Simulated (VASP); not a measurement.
Write the native input for VASP 6.6.1 that does the following.

* Task: single point
* Functional: PBE
* Potentials or basis: VASP PAW PBE potentials, release 64 (In_d, Ta_pv, S)
* Cutoff: 500 eV
* k mesh: 4 × 4 × 4
* Occupations: gaussian, width 0.05 eV
* Spin: no spin polarisation
* Dipole correction: no
* Further INCAR settings: ALGO = Normal; EDIFF = 1e-06; NBANDS = 29

The structure of TaInS3 lies in POSCAR:

```
TaInS3
1.0
    4.8421555856      0.0000000000      0.0000000000
    0.0000000000      4.8421555856      0.0000000000
    0.0000000000      0.0000000000      4.8421555856
In Ta S
1 1 3
Direct
    0.0000000000      0.0000000000      0.0000000000
    0.5000000000      0.5000000000      0.5000000000
    0.5000000000      0.5000000000      0.0000000000
    0.5000000000      0.0000000000      0.5000000000
    0.0000000000      0.5000000000      0.5000000000
```

One way to write it, as run:

INCAR

```
PREC = Accurate
ENCUT = 500
EDIFF = 1E-6
ISMEAR = 0
SIGMA = 0.05
LREAL = F
LASPH = T
NELM = 120
ALGO = Normal
ISIF = 2
LWAVE = F
LCHARG = F
GGA = PE
NBANDS = 29
GGA_COMPAT = F
```

KPOINTS

```
Automatic mesh
0
Gamma
  4 4 4
```

Potentials or basis: VASP PAW PBE potentials, release 64 (In_d, Ta_pv, S).

The run is started by

```sh
$ cat potpaw_PBE.64/In_d/POTCAR potpaw_PBE.64/Ta_pv/POTCAR potpaw_PBE.64/S/POTCAR > POTCAR
$ mpirun -np 1 vasp_std > vasp.out
```

Results of the run:

| Quantity | Value |
| --- | --- |
| Pressure | 0.1 GPa |
| Band gap on the k mesh | zero (bands 21 and 22 overlap by 0.38 eV) |

Caveat: spin-orbit coupling is left out, which moves the levels of the heavy elements.

Wall time 26 s on 1 thread of Intel Xeon 8259CL, on a shared host, peak memory 0.22 GiB.
